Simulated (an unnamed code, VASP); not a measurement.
## Two plane-wave programs on CO2

```
CELL_PARAMETERS angstrom
4.48509 0.00000 0.00000
0.00000 4.48509 0.00000
0.00000 0.00000 9.44038
ATOMIC_POSITIONS crystal
C 0.00000 0.00000 0.75000
C 0.00000 0.00000 0.25000
C 0.50000 0.50000 0.50000
C 0.50000 0.50000 0.00000
O 0.68431 0.31568 0.50000
O 0.31569 0.68432 0.00000
O 0.81568 0.81569 0.25000
O 0.18432 0.18431 0.75000
O 0.68432 0.31569 0.00000
O 0.31568 0.68431 0.50000
O 0.81569 0.81568 0.75000
O 0.18431 0.18432 0.25000
```

Alike in both runs: functional PBE; dispersion D3(BJ); k mesh 4 × 4 × 4; occupations gaussian, width 0.02 eV; no spin polarisation.

The unnamed code relaxed the structure, and its values are those at the end. VASP's run is a single point on that final structure, the one shown.

```csv
,VASP,unnamed code
version,VASP 6.6.1,unnamed code
potentials or method,"VASP PAW PBE potentials, release 64 (C, O)","scalar-relativistic, plane waves, PAW"
plane-wave cutoff (eV),520,420
valence electrons in the cell,64,64
```

The unnamed code gave:

| Quantity | Value |
| --- | --- |
| gap on the k mesh at the Fermi level (eV) | 6.58 |
| least direct gap on the mesh (eV) | 6.86 |
| pressure (GPa) | 0.0 |
| rms of the force components (eV/Å) | 0.000 |

Problem. Estimate VASP's values.

Solution. gap on the k mesh at the Fermi level (eV): 6.56; least direct gap on the mesh (eV): 6.84; pressure (GPa): 1.4; rms of the force components (eV/Å): 0.299.

Noted on VASP's run: the standard files for N, O and F lose accuracy on very short bonds.

Time and hardware:

- unnamed code: 7.3 min of wall time on 2 threads of an Arm Neoverse V1, started by `dft run input.yaml --threads 2 --pin off --max-ram 5120MiB --backend cpu --events-out ev --progress --plain --runs-dir out`.

Each run was timed once on a shared host, so it is rough. The unnamed code's time covers its whole relaxation, of 68 steps. The unnamed code was a development build.
